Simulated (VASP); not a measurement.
# PbS (Fm-3m) in VASP: further runs

PbS is run at these levels: PBE; tasks: single point.

Program: VASP 6.6.1. These are calculated values, not measurements. Logs are shortened: lines on timing, memory, paths and dates and some standing lists are left out, and cuts for length are marked.

### 1 The cell of the first run

The structure is cubic, space group Fm-3m (No. 225). The conventional cell has a = 6.009 Å, b = 6.009 Å, c = 6.009 Å, α = 90.00°, β = 90.00°, γ = 90.00°. Within 4.0 Å of Pb (site symmetry m-3m) lie 6 S at 3.00 Å. Within 4.0 Å of S (site symmetry m-3m) lie 6 Pb at 3.00 Å.

### 2 Single point, PBE

The input, INCAR:

```
ALGO = Normal
EDIFF = 1E-6
ENCUT = 500
GGA = PE
GGA_COMPAT = F
ISIF = 2
ISMEAR = 0
LASPH = T
LCHARG = F
LREAL = F
LWAVE = F
NBANDS = 17
NELM = 120
PREC = Accurate
SIGMA = 0.02
```

The input, KPOINTS:

```
k-points
0
Gamma
  10 10 10
```

The input, POSCAR:

```
PbS
1.0
    0.0000000000      3.0045095376      3.0045095376
    3.0045095376      0.0000000000      3.0045095376
    3.0045095376      3.0045095376      0.0000000000
Pb S
1 1
Direct
    0.0000000000      0.0000000000      0.0000000000
    0.5000000000      0.5000000000      0.5000000000
```

Potentials or basis: VASP PAW PBE potentials, release 64 (Pb_d, S).

Command:

```
> cat potpaw_PBE.64/Pb_d/POTCAR potpaw_PBE.64/S/POTCAR > POTCAR
> mpirun -np 1 vasp_std > vasp.out
```

OUTCAR:

```text
EDIFF = 1E-6
   ENCUT = 500
   GGA = PE
   ISIF = 2
   ISMEAR = 0
   LASPH = T
   LREAL = F
   NELM = 120
   PREC = Accurate

 ion  position               nearest neighbor table
   1  0.000  0.000  0.000-   2 3.00   2 3.00   2 3.00   2 3.00   2 3.00   2 3.00
   2  0.500  0.500  0.500-   1 3.00   1 3.00   1 3.00   1 3.00   1 3.00   1 3.00

  LATTYP: Found a face centered cubic cell.
 ALAT       =     6.0090190752

  Lattice vectors:

 A1 = (   0.0000000000,   3.0045095376,   3.0045095376)
 A2 = (   3.0045095376,   0.0000000000,   3.0045095376)
 A3 = (   3.0045095376,   3.0045095376,   0.0000000000)

Analysis of symmetry for initial positions (statically):
=====================================================================
 Subroutine PRICEL returns:
 Original cell was already a primitive cell.

 Routine SETGRP: Setting up the symmetry group for a
 face centered cubic supercell.

 Subroutine GETGRP returns: Found 48 space group operations
 (whereof 48 operations were pure point group operations)
 out of a pool of 48 trial point group operations.

The static configuration has the point symmetry O_h .

Analysis of symmetry for dynamics (positions and initial velocities):
=====================================================================
 Subroutine PRICEL returns:
 Original cell was already a primitive cell.

 Routine SETGRP: Setting up the symmetry group for a
 face centered cubic supercell.

 Subroutine GETGRP returns: Found 48 space group operations
 (whereof 48 operations were pure point group operations)
 out of a pool of 48 trial point group operations.

The dynamic configuration has the point symmetry O_h .

 Subroutine INISYM returns: Found 48 space group operations
 (whereof 48 operations are pure point group operations),
 and found     1 'primitive' translations

----------------------------------------------------------------------------------------

                                     Primitive cell

  volume of cell :      54.2439

  direct lattice vectors                    reciprocal lattice vectors
     0.000000000  3.004509538  3.004509538    -0.166416513  0.166416513  0.166416513
     3.004509538  0.000000000  3.004509538     0.166416513 -0.166416513  0.166416513
     3.004509538  3.004509538  0.000000000     0.166416513  0.166416513 -0.166416513

  length of vectors
     4.249018136  4.249018136  4.249018136     0.288241855  0.288241855  0.288241855

  position of ions in fractional coordinates (direct lattice)
     0.000000000  0.000000000  0.000000000
     0.500000000  0.500000000  0.500000000

  ion indices of the primitive-cell ions
   primitive index   ion index
                 1           1
                 2           2

----------------------------------------------------------------------------------------

 KPOINTS: k-points

Automatic generation of k-mesh.
 Grid dimensions read from file:
 generate k-points for:   10   10   10

 Generating k-lattice:

  Cartesian coordinates                     Fractional coordinates (reciprocal lattice)
    -0.016641651  0.016641651  0.016641651     0.100000000  0.000000000  0.000000000
     0.016641651 -0.016641651  0.016641651     0.000000000  0.100000000  0.000000000
     0.016641651  0.016641651 -0.016641651     0.000000000  0.000000000  0.100000000

  Length of vectors
     0.028824186  0.028824186  0.028824186

  Shift w.r.t. Gamma in fractional coordinates (k-lattice)
     0.000000000  0.000000000  0.000000000

 Subroutine IBZKPT returns following result:
 ===========================================

 Found     47 irreducible k-points:

 Following reciprocal coordinates:
            Coordinates               Weight
  0.000000  0.000000  0.000000      1.000000
  0.100000  0.000000  0.000000      8.000000
  0.200000  0.000000  0.000000      8.000000
  0.300000  0.000000  0.000000      8.000000
  0.400000  0.000000  0.000000      8.000000
  0.500000  0.000000  0.000000      4.000000
[... 16 lines left out ...]
  0.300000  0.300000  0.000000      6.000000
  0.400000  0.300000  0.000000     24.000000
 [... further k-points ...]
   k-points           NKPTS =     47   k-points in BZ     NKDIM =     47   number of bands    NBANDS=     17
   number of dos      NEDOS =    301   number of ions     NIONS =      2
   total plane-waves  NPLWV =  32768
   dimension x,y,z NGX =    32 NGY =   32 NGZ =   32
   dimension x,y,z NGXF=    64 NGYF=   64 NGZF=   64
   ions per type =               1   1
   NGX,Y,Z   is equivalent  to a cutoff of  12.52, 12.52, 12.52 a.u.
   NGXF,Y,Z  is equivalent  to a cutoff of  25.04, 25.04, 25.04 a.u.
 SYSTEM =  unknown system
   PREC   = accura    normal or accurate (medium, high low for compatibility)
   ISTART =      0    job   : 0-new  1-cont  2-samecut
   ICHARG =      2    charge: 1-file 2-atom 10-const
   ISPIN  =      1    spin polarized calculation?
   LNONCOLLINEAR =      F non collinear calculations
   LSORBIT =      F    spin-orbit coupling
   LASPH  =      T    aspherical Exc in radial PAW
   ENCUT  =  500.0 eV  36.75 Ry    6.06 a.u.   7.75  7.75  7.75*2*pi/ulx,y,z
   NELM   =    120;   NELMIN=  2; NELMDL= -5     # of ELM steps
   EDIFF  = 0.1E-05   stopping-criterion for ELM
   LREAL  =      F    real-space projection
   EDIFFG = 0.1E-04   stopping-criterion for IOM
   NSW    =      0    number of steps for IOM
   IBRION =     -1    ionic relax: 0-MD 1-quasi-New 2-CG
   NFREE  =      0    steps in history (QN), initial steepest desc. (CG)
   ISIF   =      2    stress and relaxation
   ISYM   =      2    0-nonsym 1-usesym 2-fastsym
   POTIM  = 0.5000    time-step for ionic-motion
   TEBEG  =    0.0;   TEEND  =   0.0 temperature during run
   PSTRESS=    0.0 pullay stress
   NELECT =      20.0000    total number of electrons
   NUPDOWN=      -1.0000    fix difference up-down
   EMIN   =  10.00;   EMAX   =-10.00  energy-range for DOS
   EFERMI =   0.00;   METHOD = LEGACY
   ISMEAR =     0;   SIGMA  =   0.02  broadening in eV -4-tet -1-fermi 0-gaus
   EFERMI_NEDOS =   21; number of points for ismear=-14 and -15
   IALGO  =     38    algorithm
   IMIX   =      4    mixing-type and parameters
     AMIX     =   0.40;   BMIX     =  1.00
     AMIX_MAG =   1.60;   BMIX_MAG =  1.00
  volume/ion in A,a.u.               =      27.12       183.03
  Fermi-wavevector in a.u.,A,eV,Ry     =   1.173909  2.218367 18.749689  1.378063
  Thomas-Fermi vector in A             =   2.310315
   LORBIT       =      0    0 simple, 1 ext, 2 COOP (PROOUT), +10 PAW based schemes
   GGA     = PE    functional components
   LHFCALC =     F    Hartree Fock is set to
   AEXX    =    0.0000 exact exchange contribution
   IVDW    =     0    specifies the selected vdW correction
   LEPSILON=     F    determine dielectric tensor
   LRPA    =     F    only Hartree local field effects (RPA)
 non-spin polarized calculation
 Gauss-broadening in eV      SIGMA  =   0.02
  energy-cutoff  :      500.00
  volume of cell :       54.24
 maximum number of plane-waves:      1411
   NGX = 15   NGY = 15   NGZ = 15

 number of electron      20.0000003 magnetization

 Free energy of the ion-electron system (eV)
  ---------------------------------------------------
  ext. energy  EPLUGINS =         0.00000000
  ---------------------------------------------------
  free energy    TOTEN  =        -8.76946187 eV

  energy without entropy =       -8.76946187  energy(sigma->0) =       -8.76946187

 E-fermi :   5.4244     XC(G=0):  -9.5002

 val. band max:        5.2807763229   @ k =   0.5000   0.0000   0.0000
 cond. band min:       5.7798687640   @ k =   0.5000   0.0000   0.0000
 fundamental gap:      0.4990924411
 Fermi energy:         5.4244461005

 k-point     1 :       0.0000    0.0000    0.0000
  band No.  band energies     occupation
      1     -11.4471      2.00000
      2     -11.4471      2.00000
      3     -11.4471      2.00000
      4     -11.4297      2.00000
      5     -11.4297      2.00000
      6      -7.9338      2.00000
[... 9 lines left out ...]
     16      12.1473      0.00000
     17      14.0870      0.00000

 k-point     2 :       0.1000    0.0000    0.0000
  band No.  band energies     occupation
      1     -11.4466      2.00000
      2     -11.4449      2.00000
      3     -11.4449      2.00000
      4     -11.4306      2.00000
      5     -11.4306      2.00000
      6      -7.8533      2.00000
[... 9 lines left out ...]
     16      12.3858      0.00000
     17      14.8626      0.00000

 k-point     3 :       0.2000    0.0000    0.0000
  band No.  band energies     occupation
      1     -11.4455      2.00000
      2     -11.4448      2.00000
      3     -11.4448      2.00000
      4     -11.4272      2.00000
      5     -11.4272      2.00000
      6      -7.6234      2.00000
[... 9 lines left out ...]
     16      12.9508      0.00000
     17      16.2949      0.00000

 k-point     4 :       0.3000    0.0000    0.0000
  band No.  band energies     occupation
      1     -11.4509      2.00000
      2     -11.4509      2.00000
      3     -11.4444      2.00000
      4     -11.4170      2.00000
      5     -11.4170      2.00000
      6      -7.2862      2.00000
[... 9 lines left out ...]
     16      13.7854      0.00000
     17      17.4672      0.00000
[... 343 lines left out ...]
      1     -11.4557      2.00000
      2     -11.4441      2.00000
      3     -11.4411      2.00000
      4     -11.4279      2.00000
      5     -11.4161      2.00000
      6      -7.1668      2.00000
[... 9 lines left out ...]
     16      15.1470      0.00000
     17      15.5720      0.00000

 k-point    23 :       0.3000    0.3000    0.0000
  band No.  band energies     occupation
      1     -11.4982      2.00000
      2     -11.4611      2.00000
      3     -11.4152      2.00000
      4     -11.4134      2.00000
      5     -11.4134      2.00000
      6      -7.0524      2.00000
[... 9 lines left out ...]
     16      15.7453      0.00000
     17      16.1616      0.00000

 k-point    24 :       0.4000    0.3000    0.0000
  band No.  band energies     occupation
      1     -11.5148      2.00000
      2     -11.4610      2.00000
      3     -11.4182      2.00000
      4     -11.4078      2.00000
      5     -11.4031      2.00000
      6      -6.7896      2.00000
[... 9 lines left out ...]
     16      16.2424      0.00000
     17      16.9128      0.00000

 [... further k-points ...]
[... 5 lines left out ...]
  --------------------------------------------------------------------------------------
  -------------------------------------------------------------------------------------
  Total       -0.0235197     -0.0235197     -0.0235197      0.0000000     -0.0000000      0.0000000
  in kB       -0.6946908     -0.6946908     -0.6946908      0.0000000     -0.0000000      0.0000000
  external PRESSURE =      -0.6946908 kB  Pullay stress =       0.0000000 kB

 VOLUME and BASIS-vectors are now :
 -----------------------------------------------------------------------------
  energy-cutoff  :      500.00
  volume of cell :       54.24
      direct lattice vectors                 reciprocal lattice vectors
     0.000000000  3.004509538  3.004509538    -0.166416513  0.166416513  0.166416513
     3.004509538  0.000000000  3.004509538     0.166416513 -0.166416513  0.166416513
     3.004509538  3.004509538  0.000000000     0.166416513  0.166416513 -0.166416513

 POSITION                                       TOTAL-FORCE (eV/Angst)
 -----------------------------------------------------------------------------------
      0.00000      0.00000      0.00000         0.000000      0.000000      0.000000
      3.00451      3.00451      3.00451        -0.000000     -0.000000     -0.000000
 -----------------------------------------------------------------------------------
    total drift:                                0.000000     -0.000000     -0.000000

  FREE ENERGIE OF THE ION-ELECTRON SYSTEM (eV)
  ---------------------------------------------------
  free  energy   TOTEN  =        -8.7694618687 eV

  energy  without entropy=       -8.7694618687  energy(sigma->0) =       -8.76946187
```

Run time: 26 s. Hardware: 1 thread of Intel Xeon 8481C, shared host; peak memory 0.19 GiB.

What came out:

```
Free energy            : -8.7695 eV
Pressure               : -0.1 GPa
Band gap on the k mesh : 0.50 eV
```

Caveat: spin-orbit coupling is left out, which moves the levels of the heavy elements. A k mesh can miss the band edges.

### 3 Single point, PBE (24.68 Å³/atom)

This run uses another cell than the first one, of 24.68 Å³/atom.

The input, INCAR:

```
PREC = Accurate
ENCUT = 500
EDIFF = 1E-6
ISMEAR = 0
SIGMA = 0.02
LREAL = False
LASPH = True
NELM = 120
ALGO = Normal
ISIF = 2
LWAVE = False
LCHARG = False
GGA = PE
NBANDS = 17
GGA_COMPAT = False
```

The input, KPOINTS:

```
regular mesh
0
Gamma
  10 10 10
```

The input, POSCAR:

```
PbS
1.0
    0.0000000000      2.9115263019      2.9115263019
    2.9115263019      0.0000000000      2.9115263019
    2.9115263019      2.9115263019      0.0000000000
Pb S
1 1
Direct
    0.0000000000      0.0000000000      0.0000000000
    0.5000000000      0.5000000000      0.5000000000
```

Potentials or basis: VASP PAW PBE potentials, release 64 (Pb_d, S).

Command:

```
> cat potpaw_PBE.64/Pb_d/POTCAR potpaw_PBE.64/S/POTCAR > POTCAR
> mpirun -np 1 vasp_std > vasp.out
```

It took 29 s on 1 thread of Intel Xeon 8481C, shared host; peak memory 0.19 GiB.

The run converged. Its results:

```yaml
Free_energy: -8.6839 eV
Pressure: 6.0 GPa
Band_gap_on_the_k_mesh: 0.14 eV
```

Levels at points of the mesh, in eV from the valence-band top:
```tsv
k point	band 6	band 7	band 8	band 9	band 10	band 11	band 12	band 13	band 14	band 15
(0.00, 0.00, 0.00)	-14.19	-6.00	-2.53	-2.53	-2.53	5.30	5.30	5.30	6.51	6.51
(0.50, 0.00, 0.00)	-12.81	-9.27	-2.09	-2.09	0.00	0.14	1.76	1.76	8.65	9.95
(0.50, 0.50, 0.00)	-12.27	-7.36	-5.76	-3.89	-3.89	3.54	5.69	5.83	5.83	11.14
```

Caveat: the cell stands under pressure; spin-orbit coupling is left out, which moves the levels of the heavy elements. A k mesh can miss the band edges.

### 4 Single point, PBE (27.66 Å³/atom)

This run uses another cell than the first one, of 27.66 Å³/atom.

The input, INCAR:

```
SYSTEM = PbS
PREC     = Accurate       ! precision mode
ENCUT    = 500            ! plane-wave cutoff, eV
EDIFF    = 1E-6           ! SCF threshold, eV
ISMEAR   = 0              ! smearing method
SIGMA    = 0.01           ! smearing width, eV
LREAL    = .False.        ! projectors in reciprocal space
LASPH    = .True.         ! aspherical terms in the spheres
NELM     = 120            ! most SCF steps
ALGO     = Normal         ! electronic algorithm
ISIF     = 2              ! what is computed and relaxed
LWAVE    = .False.        ! write WAVECAR
LCHARG   = .False.        ! write CHGCAR
GGA      = PE             ! functional
NBANDS   = 17             ! bands
GGA_COMPAT= .False.
```

The input, KPOINTS:

```
Automatic mesh
0
Gamma
  10 10 10
  0 0 0
```

The input, POSCAR:

```
PbS
1.0
    0.0000000000      3.0244075316      3.0244075316
    3.0244075316      0.0000000000      3.0244075316
    3.0244075316      3.0244075316      0.0000000000
Pb S
1 1
Direct
    0.0000000000      0.0000000000      0.0000000000
    0.5000000000      0.5000000000      0.5000000000
```

Potentials or basis: VASP PAW PBE potentials, release 64 (Pb_d, S).

Command:

```
> cat potpaw_PBE.64/Pb_d/POTCAR potpaw_PBE.64/S/POTCAR > POTCAR
> mpirun -np 1 vasp_std > vasp.out
```

OUTCAR:

```text
SYSTEM = PbS
   PREC = Accurate
   ENCUT = 500
   EDIFF = 1E-6
   ISMEAR = 0
   LREAL = .False.
   LASPH = .True.
   NELM = 120
   ISIF = 2
   GGA = PE

 ion  position               nearest neighbor table
   1  0.000  0.000  0.000-   2 3.02   2 3.02   2 3.02   2 3.02   2 3.02   2 3.02
   2  0.500  0.500  0.500-   1 3.02   1 3.02   1 3.02   1 3.02   1 3.02   1 3.02

  LATTYP: Found a face centered cubic cell.
 ALAT       =     6.0488150632

  Lattice vectors:

 A1 = (   0.0000000000,   3.0244075316,   3.0244075316)
 A2 = (   3.0244075316,   0.0000000000,   3.0244075316)
 A3 = (   3.0244075316,   3.0244075316,   0.0000000000)

Analysis of symmetry for initial positions (statically):
=====================================================================
 Subroutine PRICEL returns:
 Original cell was already a primitive cell.

 Routine SETGRP: Setting up the symmetry group for a
 face centered cubic supercell.

 Subroutine GETGRP returns: Found 48 space group operations
 (whereof 48 operations were pure point group operations)
 out of a pool of 48 trial point group operations.

The static configuration has the point symmetry O_h .
[... 155 lines left out ...]
  ext. energy  EPLUGINS =         0.00000000
  ---------------------------------------------------
  free energy    TOTEN  =        -8.76597053 eV

  energy without entropy =       -8.76597053  energy(sigma->0) =       -8.76597053

 E-fermi :   5.0629     XC(G=0):  -9.4087

 val. band max:        5.0164051141   @ k =   0.5000   0.0000   0.0000
 cond. band min:       5.5779625367   @ k =   0.5000   0.0000   0.0000
 fundamental gap:      0.5615574226
 Fermi energy:         5.0629492228

 k-point     1 :       0.0000    0.0000    0.0000
  band No.  band energies     occupation
      1     -11.6695      2.00000
      2     -11.6695      2.00000
      3     -11.6695      2.00000
      4     -11.6518      2.00000
      5     -11.6518      2.00000
      6      -8.0138      2.00000
[... 457 lines left out ...]
      4     -11.6332      2.00000
      5     -11.6285      2.00000
      6      -6.9206      2.00000
[... 9 lines left out ...]
     16      15.9305      0.00000
     17      16.6550      0.00000

 [... further k-points ...]
[... 5 lines left out ...]
  --------------------------------------------------------------------------------------
  -------------------------------------------------------------------------------------
  Total       -0.3701006     -0.3701006     -0.3701006      0.0000000      0.0000000      0.0000000
  in kB      -10.7171542    -10.7171542    -10.7171542      0.0000000      0.0000000      0.0000000
  external PRESSURE =     -10.7171542 kB  Pullay stress =       0.0000000 kB

 VOLUME and BASIS-vectors are now :
 -----------------------------------------------------------------------------
  energy-cutoff  :      500.00
  volume of cell :       55.33
      direct lattice vectors                 reciprocal lattice vectors
     0.000000000  3.024407532  3.024407532    -0.165321636  0.165321636  0.165321636
     3.024407532  0.000000000  3.024407532     0.165321636 -0.165321636  0.165321636
     3.024407532  3.024407532  0.000000000     0.165321636  0.165321636 -0.165321636

 POSITION                                       TOTAL-FORCE (eV/Angst)
 -----------------------------------------------------------------------------------
      0.00000      0.00000      0.00000        -0.000000      0.000000      0.000000
      3.02441      3.02441      3.02441         0.000000     -0.000000     -0.000000
 -----------------------------------------------------------------------------------
    total drift:                                0.000000     -0.000000     -0.000000

  FREE ENERGIE OF THE ION-ELECTRON SYSTEM (eV)
  ---------------------------------------------------
  free  energy   TOTEN  =        -8.7659705291 eV

  energy  without entropy=       -8.7659705291  energy(sigma->0) =       -8.76597053
```

OSZICAR:

```text
N       E                     dE             d eps       ncg     rms          rms(c)
DAV:   1     0.156973378153E+03    0.15697E+03   -0.94428E+03  1606   0.117E+03
DAV:   2     0.286239264377E+01   -0.15411E+03   -0.14882E+03  1695   0.309E+02
DAV:   3    -0.898185082094E+01   -0.11844E+02   -0.11693E+02  2079   0.900E+01
DAV:   4    -0.929114379020E+01   -0.30929E+00   -0.30902E+00  2002   0.162E+01
DAV:   5    -0.930344428510E+01   -0.12300E-01   -0.12300E-01  2420   0.313E+00    0.425E+00
DAV:   6    -0.876045122720E+01    0.54299E+00   -0.15990E+00  2457   0.804E+00    0.297E+00
DAV:   7    -0.876250065518E+01   -0.20494E-02   -0.14569E-01  1910   0.186E+00    0.179E+00
DAV:   8    -0.876647325534E+01   -0.39726E-02   -0.18815E-02  1900   0.141E+00    0.392E-01
DAV:   9    -0.876570905146E+01    0.76420E-03   -0.41643E-03  2467   0.524E-01    0.103E-01
DAV:  10    -0.876596826812E+01   -0.25922E-03   -0.44392E-04  1789   0.119E-01    0.843E-02
DAV:  11    -0.876596936823E+01   -0.11001E-05   -0.63112E-05  2235   0.863E-02    0.147E-02
DAV:  12    -0.876597055768E+01   -0.11894E-05   -0.41194E-06  2028   0.196E-02    0.420E-03
DAV:  13    -0.876597052908E+01    0.28597E-07   -0.17243E-07  1384   0.481E-03
   1 F= -.87659705E+01 E0= -.87659705E+01  d E =-.881311E-14
```

Run time: 41 s. Hardware: 1 thread of Intel Xeon (Emerald Rapids), shared host; peak memory 0.19 GiB.

Results:

- Free energy: -8.7660 eV
- Pressure: -1.1 GPa
- Band gap on the k mesh: 0.56 eV

Caveat: spin-orbit coupling is left out, which moves the levels of the heavy elements. A k mesh can miss the band edges.

(Part 1 of 2 ends here.)
